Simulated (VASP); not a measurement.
ZrB, 2 atoms in the cell. The typed cell holds 2 atoms: a = 3.288 Å, b = 3.288 Å, c = 3.288 Å, α = 60.00°, β = 60.00°, γ = 60.00°.  This cell differs from its parent crystal: atoms moved at random.

| Property | Result |
| --- | --- |
| Program | VASP 6.6.1 |
| Task | single point |
| Functional | PBE |
| Potentials or basis | VASP PAW PBE potentials, release 64 (Zr_sv, B) |
| Cutoff | 520 eV |
| k mesh | 10 × 10 × 10 |
| Occupations | fermi-dirac, width 0.05 eV |
| Spin | no spin polarisation |
| Dipole correction | no |
| Further INCAR settings | ALGO = Normal; EDIFF = 1e-06; NBANDS = 14 |

Potentials or basis: VASP PAW PBE potentials, release 64 (Zr_sv, B).

Run with:

```bash
$ cat potpaw_PBE.64/Zr_sv/POTCAR potpaw_PBE.64/B/POTCAR > POTCAR
$ mpirun -np 1 vasp_std > vasp.out
```

Hardware: 1 thread of Intel Xeon 8259CL, with other jobs on the host.

**Question.** Estimate the wall time of this run.

**Answer.** Run time: 3.1 min on 1 thread of Intel Xeon 8259CL, with other jobs on the host, peak memory 0.29 GiB. Counts: scf iterations 13, k points 504.
